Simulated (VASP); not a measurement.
# Pd (Fm-3m) in VASP: notebook, part 2 of 2

VASP 6.6.1. The steps go on from the part before.

**3. Single point, PBE**

This run uses another cell than the first one, of 15.32 Å³/atom.

INCAR reads:

```
SYSTEM = Pd
  ALGO = Normal
  EDIFF = 1E-6
  ENCUT = 500
  GGA = PE
  GGA_COMPAT = .FALSE.
  ISIF = 2
  ISMEAR = 0
  LASPH = .TRUE.
  LCHARG = .FALSE.
  LREAL = .FALSE.
  LWAVE = .FALSE.
  NBANDS = 11
  NELM = 120
  PREC = Accurate
  SIGMA = 0.1
```

KPOINTS reads:

```
k-points
0
G
  18 18 18
  0 0 0
```

POSCAR reads:

```
Pd
1.0
    0.0000000000      1.9710715106      1.9710715106
    1.9710715106      0.0000000000      1.9710715106
    1.9710715106      1.9710715106      0.0000000000
Pd
1
Direct
    0.0000000000      0.0000000000      0.0000000000
```

Potentials or basis: VASP PAW PBE potentials, release 64 (Pd).

On the command line:

```sh
cat potpaw_PBE.64/Pd/POTCAR > POTCAR
mpirun -np 1 vasp_std > vasp.out
```

OUTCAR:

```text
SYSTEM = Pd
   EDIFF = 1E-6
   ENCUT = 500
   GGA = PE
   ISIF = 2
   ISMEAR = 0
   LASPH = .TRUE.
   LREAL = .FALSE.
   NELM = 120
   PREC = Accurate

 ion  position               nearest neighbor table
   1  0.000  0.000  0.000-

  LATTYP: Found a face centered cubic cell.
 ALAT       =     3.9421430212

  Lattice vectors:

 A1 = (   0.0000000000,   1.9710715106,   1.9710715106)
 A2 = (   1.9710715106,   0.0000000000,   1.9710715106)
 A3 = (   1.9710715106,   1.9710715106,   0.0000000000)

Analysis of symmetry for initial positions (statically):
=====================================================================
 Subroutine PRICEL returns:
 Original cell was already a primitive cell.

 Routine SETGRP: Setting up the symmetry group for a
 face centered cubic supercell.

 Subroutine GETGRP returns: Found 48 space group operations
 (whereof 48 operations were pure point group operations)
 out of a pool of 48 trial point group operations.

The static configuration has the point symmetry O_h .

Analysis of symmetry for dynamics (positions and initial velocities):
=====================================================================
 Subroutine PRICEL returns:
 Original cell was already a primitive cell.

 Routine SETGRP: Setting up the symmetry group for a
 face centered cubic supercell.

 Subroutine GETGRP returns: Found 48 space group operations
 (whereof 48 operations were pure point group operations)
 out of a pool of 48 trial point group operations.

The dynamic configuration has the point symmetry O_h .

 Subroutine INISYM returns: Found 48 space group operations
 (whereof 48 operations are pure point group operations),
 and found     1 'primitive' translations

----------------------------------------------------------------------------------------

                                     Primitive cell

  volume of cell :      15.3157

  direct lattice vectors                    reciprocal lattice vectors
     0.000000000  1.971071511  1.971071511    -0.253669132  0.253669132  0.253669132
     1.971071511  0.000000000  1.971071511     0.253669132 -0.253669132  0.253669132
     1.971071511  1.971071511  0.000000000     0.253669132  0.253669132 -0.253669132

  length of vectors
     2.787516063  2.787516063  2.787516063     0.439367826  0.439367826  0.439367826

  position of ions in fractional coordinates (direct lattice)
     0.000000000  0.000000000  0.000000000

  ion indices of the primitive-cell ions
   primitive index   ion index
                 1           1

----------------------------------------------------------------------------------------

 KPOINTS: k-points

Automatic generation of k-mesh.
 Grid dimensions read from file:
 generate k-points for:   18   18   18

 Generating k-lattice:

  Cartesian coordinates                     Fractional coordinates (reciprocal lattice)
    -0.014092730  0.014092730  0.014092730     0.055555556  0.000000000  0.000000000
     0.014092730 -0.014092730  0.014092730     0.000000000  0.055555556  0.000000000
     0.014092730  0.014092730 -0.014092730     0.000000000  0.000000000  0.055555556

  Length of vectors
     0.024409324  0.024409324  0.024409324

  Shift w.r.t. Gamma in fractional coordinates (k-lattice)
     0.000000000  0.000000000  0.000000000

 Subroutine IBZKPT returns following result:
 ===========================================

 Found    195 irreducible k-points:

 Following reciprocal coordinates:
            Coordinates               Weight
  0.000000  0.000000  0.000000      1.000000
  0.055556  0.000000  0.000000      8.000000
  0.111111  0.000000  0.000000      8.000000
  0.166667  0.000000  0.000000      8.000000
  0.222222  0.000000  0.000000      8.000000
  0.277778  0.000000  0.000000      8.000000
[... 16 lines left out ...]
 -0.277778  0.055556  0.000000     24.000000
 -0.222222  0.055556  0.000000     24.000000
 [... further k-points ...]
   k-points           NKPTS =    195   k-points in BZ     NKDIM =    195   number of bands    NBANDS=     11
   number of dos      NEDOS =    301   number of ions     NIONS =      1
   total plane-waves  NPLWV =   8000
   dimension x,y,z NGX =    20 NGY =   20 NGZ =   20
   dimension x,y,z NGXF=    40 NGYF=   40 NGZF=   40
   ions per type =               1
   NGX,Y,Z   is equivalent  to a cutoff of  11.93, 11.93, 11.93 a.u.
   NGXF,Y,Z  is equivalent  to a cutoff of  23.86, 23.86, 23.86 a.u.
 SYSTEM =  Pd
   PREC   = accura    normal or accurate (medium, high low for compatibility)
   ISTART =      0    job   : 0-new  1-cont  2-samecut
   ICHARG =      2    charge: 1-file 2-atom 10-const
   ISPIN  =      1    spin polarized calculation?
   LNONCOLLINEAR =      F non collinear calculations
   LSORBIT =      F    spin-orbit coupling
   LASPH  =      T    aspherical Exc in radial PAW
   ENCUT  =  500.0 eV  36.75 Ry    6.06 a.u.   5.08  5.08  5.08*2*pi/ulx,y,z
   NELM   =    120;   NELMIN=  2; NELMDL= -5     # of ELM steps
   EDIFF  = 0.1E-05   stopping-criterion for ELM
   LREAL  =      F    real-space projection
   EDIFFG = 0.1E-04   stopping-criterion for IOM
   NSW    =      0    number of steps for IOM
   IBRION =     -1    ionic relax: 0-MD 1-quasi-New 2-CG
   NFREE  =      0    steps in history (QN), initial steepest desc. (CG)
   ISIF   =      2    stress and relaxation
   ISYM   =      2    0-nonsym 1-usesym 2-fastsym
   POTIM  = 0.5000    time-step for ionic-motion
   TEBEG  =    0.0;   TEEND  =   0.0 temperature during run
   PSTRESS=    0.0 pullay stress
   NELECT =      10.0000    total number of electrons
   NUPDOWN=      -1.0000    fix difference up-down
   EMIN   =  10.00;   EMAX   =-10.00  energy-range for DOS
   EFERMI =   0.00;   METHOD = LEGACY
   ISMEAR =     0;   SIGMA  =   0.10  broadening in eV -4-tet -1-fermi 0-gaus
   EFERMI_NEDOS =   21; number of points for ismear=-14 and -15
   IALGO  =     38    algorithm
   IMIX   =      4    mixing-type and parameters
     AMIX     =   0.40;   BMIX     =  1.00
     AMIX_MAG =   1.60;   BMIX_MAG =  1.00
  volume/ion in A,a.u.               =      15.32       103.36
  Fermi-wavevector in a.u.,A,eV,Ry     =   1.420242  2.683869 27.444152  2.017088
  Thomas-Fermi vector in A             =   2.541178
   LORBIT       =      0    0 simple, 1 ext, 2 COOP (PROOUT), +10 PAW based schemes
   GGA     = PE    functional components
   LHFCALC =     F    Hartree Fock is set to
   AEXX    =    0.0000 exact exchange contribution
   IVDW    =     0    specifies the selected vdW correction
   LEPSILON=     F    determine dielectric tensor
   LRPA    =     F    only Hartree local field effects (RPA)
 non-spin polarized calculation
 Gauss-broadening in eV      SIGMA  =   0.10
  energy-cutoff  :      500.00
  volume of cell :       15.32
 maximum number of plane-waves:       397
   NGX = 11   NGY = 11   NGZ = 11

 number of electron      10.0000000 magnetization

 number of electron       9.9999995 magnetization

 Free energy of the ion-electron system (eV)
  ---------------------------------------------------
  ext. energy  EPLUGINS =         0.00000000
  ---------------------------------------------------
  free energy    TOTEN  =        -5.22591456 eV

  energy without entropy =       -5.21368493  energy(sigma->0) =       -5.21979974

 E-fermi :   9.1547     XC(G=0): -12.9513

 val. band max:        9.1533244214   @ k =  -0.4444   0.3889   0.1111
 cond. band min:       9.1606907111   @ k =  -0.3889   0.3889   0.0556
 fundamental gap:      0.0073662897
 Fermi energy:         9.1546975222

 k-point     1 :       0.0000    0.0000    0.0000
  band No.  band energies     occupation
      1       2.3087      2.00000
      2       6.4869      2.00000
      3       6.4869      2.00000
      4       6.4869      2.00000
      5       8.0011      2.00000
      6       8.0011      2.00000
      7      26.3279      0.00000
      8      30.8916      0.00000
      9      30.8916      0.00000
     10      30.8916      0.00000
     11      35.4806      0.00000

 k-point     2 :       0.0556    0.0000    0.0000
  band No.  band energies     occupation
      1       2.4175      2.00000
      2       6.4495      2.00000
      3       6.5241      2.00000
      4       6.5241      2.00000
      5       7.9836      2.00000
      6       7.9836      2.00000
      7      26.4354      0.00000
      8      30.1306      0.00000
      9      31.0090      0.00000
     10      31.0090      0.00000
     11      35.5910      0.00000
[... 295 lines left out ...]
 k-point    24 :      -0.2222    0.0556    0.0000
  band No.  band energies     occupation
      1       3.9801      2.00000
      2       6.2820      2.00000
      3       6.7953      2.00000
      4       6.8265      2.00000
      5       7.8931      2.00000
      6       8.3868      2.00000
      7      23.7757      0.00000
      8      27.2653      0.00000
      9      30.9178      0.00000
     10      33.3859      0.00000
     11      33.6950      0.00000

 [... further k-points ...]
[... 5 lines left out ...]
  --------------------------------------------------------------------------------------
  -------------------------------------------------------------------------------------
  Total       -0.0225790     -0.0225790     -0.0225790      0.0000000      0.0000000      0.0000000
  in kB       -2.3619900     -2.3619900     -2.3619900      0.0000000      0.0000000      0.0000000
  external PRESSURE =      -2.3619900 kB  Pullay stress =       0.0000000 kB

 VOLUME and BASIS-vectors are now :
 -----------------------------------------------------------------------------
  energy-cutoff  :      500.00
  volume of cell :       15.32
      direct lattice vectors                 reciprocal lattice vectors
     0.000000000  1.971071511  1.971071511    -0.253669132  0.253669132  0.253669132
     1.971071511  0.000000000  1.971071511     0.253669132 -0.253669132  0.253669132
     1.971071511  1.971071511  0.000000000     0.253669132  0.253669132 -0.253669132

 POSITION                                       TOTAL-FORCE (eV/Angst)
 -----------------------------------------------------------------------------------
      0.00000      0.00000      0.00000         0.000000     -0.000000      0.000000
 -----------------------------------------------------------------------------------
    total drift:                                0.000000      0.000000      0.000000

  FREE ENERGIE OF THE ION-ELECTRON SYSTEM (eV)
  ---------------------------------------------------
  free  energy   TOTEN  =        -5.2259145583 eV

  energy  without entropy=       -5.2136849266  energy(sigma->0) =       -5.21979974
```

stdout:

```text
POSCAR found type information on POSCAR Pd
 POSCAR found :  1 types and       1 ions
 scaLAPACK will be used
 LDA part: xc-table for (Slater+PW92), standard interpolation
 POSCAR, INCAR and KPOINTS ok, starting setup
 FFT: planning ... GRIDC
 FFT: planning ... GRID_SOFT
 FFT: planning ... GRID
 WAVECAR not read
 entering main loop
```

Run time: 12 s. Hardware: 1 thread of Intel Xeon 8481C, shared host; peak memory 0.15 GiB.

What came out:

| Quantity | Value |
| --- | --- |
| Free energy | -5.2259 eV |
| Pressure | -0.2 GPa |
| Band gap on the k mesh | zero (bands 5 and 6 overlap by 1.48 eV) |
